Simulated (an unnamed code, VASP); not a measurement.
Two plane-wave programs on Se

INCAR

```
SYSTEM = Se
PREC = Accurate
ENCUT = 520
EDIFF = 1E-6
ISMEAR = -1
SIGMA = 0.1
LREAL = .FALSE.
LASPH = .TRUE.
NELM = 60
ALGO = Normal
ISIF = 2
LWAVE = .FALSE.
LCHARG = .FALSE.
GGA = CA
NBANDS = 9
```

File KPOINTS:

```
Automatic mesh
0
G
  13 13 13
  0 0 0
```

The input POSCAR:

```
Se
1.0
    2.7320430999      0.0000000000      0.0000000000
    0.0000000000      2.7320430999      0.0000000000
    0.0000000000      0.0000000000      2.7320430999
Se
1
Direct
    0.0000000000      0.0000000000      0.0000000000
```

Input for the unnamed code:

```yaml
crystal:
  lattice:
    - [2.7320430999, 0.0, 0.0]
    - [0.0, 2.7320430999, 0.0]
    - [0.0, 0.0, 2.7320430999]
  atoms:
    - { symbol: Se, position: [0.0, 0.0, 0.0] }
hamiltonian:
  xc: lda
  pseudopotentials:
    kind: paw
    paw:
      Se: "pseudopotentials/Se.paw"
basis:
  ecutwfc: 420
  fft_grid_basis: typed
kpoints:
  mp_grid: { grid: [13, 13, 13], shift: [0, 0, 0] }
magnetization:
  spin_polarized: false
scf:
  occupations: { method: fermi_dirac, width: 0.1 }
  lower_state_search: "off"
output:
  stress: true
```

Alike in both runs: task single point; functional LDA; k mesh 13 × 13 × 13; occupations fermi-dirac, width 0.1 eV; no spin polarisation.

|  | VASP | unnamed code |
| --- | --- | --- |
| version | VASP 6.6.1 | unnamed code |
| potentials or method | VASP PAW LDA potentials, release 64 (Se), cutoff 520 eV | plane waves (420 eV) with PAW, scalar-relativistic |
| valence electrons in the cell | 6 | 16 |

|  | VASP | unnamed code | unnamed code less VASP |
| --- | --- | --- | --- |
| pressure (GPa) | 4.0 | 3.8 | -0.24 |

LDA's correlation is that of Perdew and Zunger in VASP and of Perdew and Wang (1992) in the unnamed code. VASP's potentials hold 6 valence electrons a cell and the unnamed code's 16, so a difference there can come from the potentials and not from the codes.
